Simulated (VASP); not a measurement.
# Ge (Cmmm) in VASP: notebook, part 2 of 2

VASP 6.6.1. The steps go on from the part before.

## 3. Single point, PBEsol (strain -0.0300 x Voigt [0, 1, 0, 0, 0, 0])

Contents of INCAR:

```
  ALGO = Fast
  EDIFF = 1E-6
  ENCUT = 520
  GGA = PS
  ISIF = 2
  ISMEAR = 0
  LASPH = T
  LCHARG = F
  LREAL = F
  LWAVE = F
  NBANDS = 13
  NELM = 80
  PREC = Accurate
  SIGMA = 0.15
```

Contents of KPOINTS:

```
k-points
0
Gamma
  24 24 22
```

Contents of POSCAR:

```
Ge
1.0
    1.3826056148     -2.4439162042      0.0000000000
    1.3826056148      2.4439162042      0.0000000000
    0.0000000000      0.0000000000      2.6427277819
Ge
1
Direct
    0.5000000000      0.5000000000      0.0000000000
```

Potentials or basis: VASP PAW PBE potentials, release 64 (Ge_d).

Run with:

```sh
$ cat potpaw_PBE.64/Ge_d/POTCAR > POTCAR
$ mpirun -np 1 vasp_std > vasp.out
```

OUTCAR:

```text
EDIFF = 1E-6
   ENCUT = 520
   GGA = PS
   ISIF = 2
   ISMEAR = 0
   LASPH = T
   LREAL = F
   NELM = 80
   PREC = Accurate

 ion  position               nearest neighbor table
   1  0.500  0.500  0.000-

  LATTYP: Found a base centered orthorhombic cell.
 ALAT       =     2.7652112296
 B/A-ratio  =     1.7676162877
 C/A-ratio  =     0.9557055727

  Lattice vectors:

 A1 = (   1.3826056148,  -2.4439162042,   0.0000000000)
 A2 = (   1.3826056148,   2.4439162042,   0.0000000000)
 A3 = (   0.0000000000,   0.0000000000,   2.6427277819)

Analysis of symmetry for initial positions (statically):
=====================================================================
 Subroutine PRICEL returns:
 Original cell was already a primitive cell.

 Routine SETGRP: Setting up the symmetry group for a
 base centered orthorhombic supercell.

 Subroutine GETGRP returns: Found  8 space group operations
 (whereof  8 operations were pure point group operations)
 out of a pool of  8 trial point group operations.

The static configuration has the point symmetry D_2h.

Analysis of symmetry for dynamics (positions and initial velocities):
=====================================================================
 Subroutine PRICEL returns:
 Original cell was already a primitive cell.

 Routine SETGRP: Setting up the symmetry group for a
 base centered orthorhombic supercell.

 Subroutine GETGRP returns: Found  8 space group operations
 (whereof  8 operations were pure point group operations)
 out of a pool of  8 trial point group operations.

The dynamic configuration has the point symmetry D_2h.

 Subroutine INISYM returns: Found  8 space group operations
 (whereof  8 operations are pure point group operations),
 and found     1 'primitive' translations

----------------------------------------------------------------------------------------

                                     Primitive cell

[... 115 lines left out ...]
   AEXX    =    0.0000 exact exchange contribution
   IVDW    =     0    specifies the selected vdW correction
   LEPSILON=     F    determine dielectric tensor
   LRPA    =     F    only Hartree local field effects (RPA)
 non-spin polarized calculation
 RMM-DIIS sequential band-by-band and
 Gauss-broadening in eV      SIGMA  =   0.15
  energy-cutoff  :      520.00
  volume of cell :       17.86
 maximum number of plane-waves:       492
 NGX is ok and might be reduce to    24

 number of electron      13.9999993 magnetization

 Free energy of the ion-electron system (eV)
  ---------------------------------------------------
  ext. energy  EPLUGINS =         0.00000000
  ---------------------------------------------------
  free energy    TOTEN  =        -4.74873402 eV

  energy without entropy =       -4.74436251  energy(sigma->0) =       -4.74654827

 E-fermi :   7.1268     XC(G=0): -11.6603

 val. band max:        7.1266771971   @ k =  -0.3750   0.1667   0.1364
 cond. band min:       7.1269378446   @ k =   0.4167   0.3333   0.4091
 fundamental gap:      0.0002606475
 Fermi energy:         7.1268065148

 k-point     1 :       0.0000    0.0000    0.0000
  band No.  band energies     occupation
      1     -17.6419      2.00000
      2     -17.5423      2.00000
      3     -17.5229      2.00000
      4     -17.3634      2.00000
      5     -17.3576      2.00000
      6      -6.5657      2.00000
      7      13.8476      0.00000
      8      15.8511      0.00000
      9      16.2771      0.00000
     10      17.4221      0.00000
     11      21.4297      0.00000
     12      22.1102      0.00000
     13      22.8296      0.00000
[... 354 lines left out ...]
  band No.  band energies     occupation
      1     -17.6194      2.00000
      2     -17.5051      2.00000
      3     -17.4271      2.00000
      4     -17.3793      2.00000
      5     -17.3747      2.00000
      6      -1.0960      2.00000
      7       1.3331      2.00000
      8      10.8666      0.00000
      9      15.9393      0.00000
     10      18.1493      0.00000
     11      23.5124      0.00000
     12      24.2898      0.00000
     13      24.5918      0.00000

 [... further k-points ...]

------------------------ aborting loop because EDIFF is reached ----------------------------------------

  FORCE on cell =-STRESS in cart. coord.  units (eV):
  Direction    XX          YY          ZZ          XY          YZ          ZX
  --------------------------------------------------------------------------------------
  -------------------------------------------------------------------------------------
  Total        0.5299743      0.3701053      0.0544205      0.0000000      0.0000000      0.0000000
  in kB       47.5442912     33.2023543      4.8820941      0.0000000      0.0000000      0.0000000
  external PRESSURE =      28.5429132 kB  Pullay stress =       0.0000000 kB

 VOLUME and BASIS-vectors are now :
 -----------------------------------------------------------------------------
  energy-cutoff  :      520.00
  volume of cell :       17.86
      direct lattice vectors                 reciprocal lattice vectors
     1.382605615 -2.443916204  0.000000000     0.361636026 -0.204589666  0.000000000
     1.382605615  2.443916204  0.000000000     0.361636026  0.204589666  0.000000000
     0.000000000  0.000000000  2.642727782     0.000000000  0.000000000  0.378396900

 POSITION                                       TOTAL-FORCE (eV/Angst)
 -----------------------------------------------------------------------------------
      1.38261      0.00000      0.00000        -0.000000     -0.000000      0.000000
 -----------------------------------------------------------------------------------
    total drift:                               -0.000000     -0.000000     -0.000000

  FREE ENERGIE OF THE ION-ELECTRON SYSTEM (eV)
  ---------------------------------------------------
  free  energy   TOTEN  =        -4.7487340227 eV

  energy  without entropy=       -4.7443625082  energy(sigma->0) =       -4.74654827
```

OSZICAR:

```text
N       E                     dE             d eps       ncg     rms          rms(c)
DAV:   1     0.610920177567E+02    0.61092E+02   -0.70778E+03 53216   0.302E+03
DAV:   2     0.325880501895E+00   -0.60766E+02   -0.57826E+02 52189   0.403E+02
DAV:   3    -0.470709075801E+01   -0.50330E+01   -0.50086E+01 56118   0.689E+01
DAV:   4    -0.477209682868E+01   -0.65006E-01   -0.64997E-01 55949   0.845E+00
DAV:   5    -0.477270441162E+01   -0.60758E-03   -0.60758E-03 57323   0.899E-01    0.156E+00
RMM:   6    -0.475556120050E+01    0.17143E-01   -0.11095E-02 63931   0.161E+00    0.868E-01
RMM:   7    -0.474893483700E+01    0.66264E-02   -0.82464E-03 64150   0.113E+00    0.893E-02
RMM:   8    -0.474871257146E+01    0.22227E-03   -0.96089E-04 65973   0.494E-01    0.436E-02
RMM:   9    -0.474873285696E+01   -0.20285E-04   -0.15506E-04 66883   0.130E-01    0.219E-02
RMM:  10    -0.474873424107E+01   -0.13841E-05   -0.29669E-05 64930   0.836E-02    0.289E-03
RMM:  11    -0.474873402267E+01    0.21840E-06   -0.71978E-06 52974   0.351E-02
   1 F= -.47487340E+01 E0= -.47465483E+01  d E =-.437151E-02
```

It took 4.2 min on 1 thread of AMD EPYC 9755, shared host; peak memory 0.44 GiB.

What came out:

```yaml
Free_energy: -4.7487 eV
Pressure: 2.9 GPa
Band_gap_on_the_k_mesh: zero (bands 7 and 8 overlap by 10.60 eV)
```

Stress tensor (GPa, compression positive):
```
4.75 0.00 0.00
0.00 3.32 0.00
0.00 0.00 0.49
```

Levels at points of the mesh, in eV from the Fermi level:
```
           k point  band 5  band 6  band 7  band 8  band 9  band 10
(0.00, 0.00, 0.00)  -24.48  -13.69    6.72    8.72    9.15    10.30
(0.50, 0.00, 0.00)  -24.50   -8.14   -5.96    4.22    8.25    11.04
(0.50, 0.50, 0.00)  -24.50   -8.41   -6.04    4.78    8.77    10.82
(0.00, 0.00, 0.50)  -24.54   -9.64   -6.35   11.83   12.26    17.35
(0.50, 0.00, 0.50)  -24.40   -3.64   -2.71   -1.91    3.29     7.32
(0.50, 0.50, 0.50)  -24.41   -3.95   -2.78   -2.11    3.17     7.88
```

Caveat: the cell differs from its parent crystal (strain -0.0300 x Voigt [0, 1, 0, 0, 0, 0]); the PAW data sets were made with another functional, which shifts forces and pressure a little.

## 4. Single point, PBEsol (strain -0.0150 x Voigt [0, 1, 0, 0, 0, 0])

Contents of INCAR:

```
SYSTEM = Ge
PREC = Accurate
ENCUT = 520
EDIFF = 1E-7
ISMEAR = 0
SIGMA = 0.15
LREAL = .False.
LASPH = .True.
NELM = 80
ALGO = Fast
ISIF = 2
LWAVE = .False.
LCHARG = .False.
GGA = PS
NBANDS = 13
```

Contents of KPOINTS:

```
regular mesh
0
Gamma
  24 24 22
  0 0 0
```

Contents of POSCAR:

```
Ge
1.0
    1.3826056148     -2.4817087228      0.0000000000
    1.3826056148      2.4817087228      0.0000000000
    0.0000000000      0.0000000000      2.6427277819
Ge
1
Direct
    0.5000000000      0.5000000000      0.0000000000
```

Run with:

```sh
$ cat potpaw_PBE.64/Ge_d/POTCAR > POTCAR
$ mpirun -np 1 vasp_std > vasp.out
```

It took 5 min on 1 thread of AMD EPYC 9755, shared host; peak memory 0.45 GiB.

The run converged. Its results:

```
Free energy            : -4.7522 eV
Pressure               : 1.4 GPa
Band gap on the k mesh : zero (bands 7 and 8 overlap by 10.64 eV)
```

Stress tensor (GPa, compression positive):
```
 3.07  0.00  0.00
 0.00  1.07  0.00
 0.00  0.00 -0.06
```

Levels at points of the mesh, in eV from the Fermi level:
| k point | band 3 | band 4 | band 5 | band 6 | band 7 | band 8 | band 9 | band 10 | band 11 | band 12 |
| --- | --- | --- | --- | --- | --- | --- | --- | --- | --- | --- |
| (0.00, 0.00, 0.00) | -24.63 | -24.48 | -24.47 | -13.55 | 6.85 | 8.28 | 9.04 | 10.37 | 13.79 | 15.02 |
| (0.50, 0.00, 0.00) | -24.54 | -24.50 | -24.49 | -8.09 | -5.84 | 3.97 | 8.00 | 11.08 | 16.70 | 17.17 |
| (0.50, 0.50, 0.00) | -24.54 | -24.50 | -24.49 | -8.55 | -5.97 | 4.92 | 8.89 | 10.72 | 16.53 | 16.78 |
| (0.00, 0.00, 0.50) | -24.57 | -24.55 | -24.52 | -9.48 | -6.24 | 11.39 | 12.15 | 17.03 | 17.42 | 18.59 |
| (0.50, 0.00, 0.50) | -24.59 | -24.49 | -24.39 | -3.58 | -2.58 | -1.87 | 3.36 | 7.07 | 12.51 | 13.82 |
| (0.50, 0.50, 0.50) | -24.57 | -24.49 | -24.40 | -4.11 | -2.68 | -2.21 | 3.15 | 8.04 | 13.48 | 14.65 |

Caveat: the cell differs from its parent crystal (strain -0.0150 x Voigt [0, 1, 0, 0, 0, 0]); the PAW data sets were made with another functional, which shifts forces and pressure a little.

## 5. Summary

| cell | further INCAR settings | gap on the mesh (eV) | pressure (GPa) |
| --- | --- | --- | --- |
| a = 2.775, b = 2.775, c = 2.643 Å, angles 90.0, 90.0, 120.2°, 1 atom | ALGO = Fast; EDIFF = 1e-07; NBANDS = 13 | none | 4.0 |
| a = 2.808, b = 2.808, c = 2.643 Å, angles 90.0, 90.0, 121.0°, 1 atom | ALGO = Fast; EDIFF = 1e-06; NBANDS = 13 | none | 2.9 |
| a = 2.841, b = 2.841, c = 2.643 Å, angles 90.0, 90.0, 121.8°, 1 atom | ALGO = Fast; EDIFF = 1e-07; NBANDS = 13 | none | 1.4 |

Alike in all rows: task single point; level PBEsol; potentials or basis VASP PAW PBE potentials, release 64 (Ge_d); no spin polarisation; k mesh 24 × 24 × 22; cutoff (eV) 520; smearing gaussian 0.15 eV.

Caveats: the PAW data sets were made with another functional, which shifts forces and pressure a little; the stress differs along the axes, from 0 to 6 GPa (at least some runs).

Absolute energies hang on the potentials; compare differences alone.
